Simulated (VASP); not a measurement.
Ta4As3: relaxation of the atoms with PBEsol

Ta4As3, a slab with vacuum:

```
As Ta
1.0
     3.39140    0.00000    0.00000
    -1.69570    6.91900    0.00000
     0.00000    0.00000   25.16734
As Ta
6 8
Direct
  0.33100 0.66200 0.29801
  0.66900 0.33800 0.42707
  0.38263 0.76526 0.45546
  0.11737 0.23474 0.54454
  0.83100 0.66200 0.57293
  0.16900 0.33800 0.70199
  0.16310 0.32620 0.34539
  0.50000 0.00000 0.36254
  0.83690 0.67380 0.37969
  0.03119 0.06239 0.45222
  0.46881 0.93761 0.54778
  0.66310 0.32620 0.62031
  0.00000 0.00000 0.63746
  0.33690 0.67380 0.65461
```

```json
{
  "Program": "VASP 6.6.1",
  "Task": "relaxation of the atoms",
  "Functional": "PBEsol",
  "Potentials or basis": "VASP PAW PBE potentials, release 64 (As, Ta_pv)",
  "Cutoff": "520 eV",
  "k mesh": "11 × 5 × 1",
  "Occupations": "gaussian, width 0.1 eV",
  "Spin": "no spin polarisation",
  "Dipole correction": "yes",
  "Further INCAR settings": "ALGO = Normal; EDIFF = 1e-07; ISYM = 0; IBRION = 2; EDIFFG = -0.02; NSW = 80"
}
```

```
Energy gained by relaxing    : 29.8 meV/atom
Ionic steps                  : 18
Largest force after relaxing : 0.010 eV/Å
Band gap on the k mesh       : zero (bands 59 and 60 overlap by 0.54 eV)
```

Forces on the atoms (eV/Å):
```
As   0.000  0.002  0.001
As   0.000  0.001  0.000
As   0.000  0.002 -0.007
As   0.000 -0.002  0.007
As   0.000 -0.001  0.000
As   0.000 -0.002 -0.001
Ta   0.000 -0.009 -0.002
Ta  -0.001  0.004  0.005
Ta   0.000 -0.006  0.008
Ta   0.001  0.009  0.004
Ta  -0.001 -0.009 -0.004
Ta   0.000  0.006 -0.007
Ta   0.001 -0.004 -0.005
Ta   0.000  0.009  0.002
```

Step by step:
```tsv
step	energy change (eV)	largest force (eV/Å)	pressure (GPa)
1	0.0000	1.3124	-1.77
2	-0.2434	0.6068	-1.73
3	-0.2954	0.6996	-1.63
4	-0.3529	0.2665	-1.56
5	-0.3555	0.3186	-1.54
6	-0.3789	0.1730	-1.44
7	-0.3885	0.2375	-1.32
8	-0.4021	0.1500	-1.19
9	-0.4053	0.2046	-1.09
10	-0.4140	0.0888	-1.00
11	-0.4142	0.0997	-0.98
12	-0.4164	0.0412	-0.97
13	-0.4164	0.0435	-0.97
14	-0.4171	0.0308	-0.96
15	-0.4171	0.0400	-0.95
16	-0.4175	0.0214	-0.93
17	-0.4176	0.0274	-0.92
18	-0.4178	0.0096	-0.91
```

Final structure:
```
As Ta
1.0
     3.39140    0.00000    0.00000
    -1.69570    6.91900    0.00000
     0.00000    0.00000   25.16734
As Ta
6 8
Direct
  0.33937 0.67887 0.30357
  0.66573 0.33107 0.42873
  0.38207 0.76370 0.45805
  0.11793 0.23630 0.54195
  0.83427 0.66893 0.57127
  0.16063 0.32113 0.69643
  0.16769 0.33474 0.34962
  0.49982 0.99992 0.35929
  0.83297 0.66601 0.38412
  0.02910 0.05800 0.45104
  0.47090 0.94200 0.54896
  0.66703 0.33399 0.61588
  0.00018 0.00008 0.64071
  0.33231 0.66526 0.65038
```

Levels at points of the mesh, in eV from the Fermi level:
```tsv
k point	band 56	band 57	band 58	band 59	band 60	band 61	band 62	band 63
(0.00, 0.00, 0.00)	-0.41	-0.20	-0.15	0.24	0.40	0.43	0.72	0.79
```

It took 60 min on 8 MPI ranks on Intel(R) Xeon(R) 6975P-C (Granite Rapids), on a shared host, peak memory 1.2 GiB a rank.

Caveat: the PAW data sets were made with another functional, which shifts forces and pressure a little; spin-orbit coupling is left out, which moves the levels of the heavy elements.
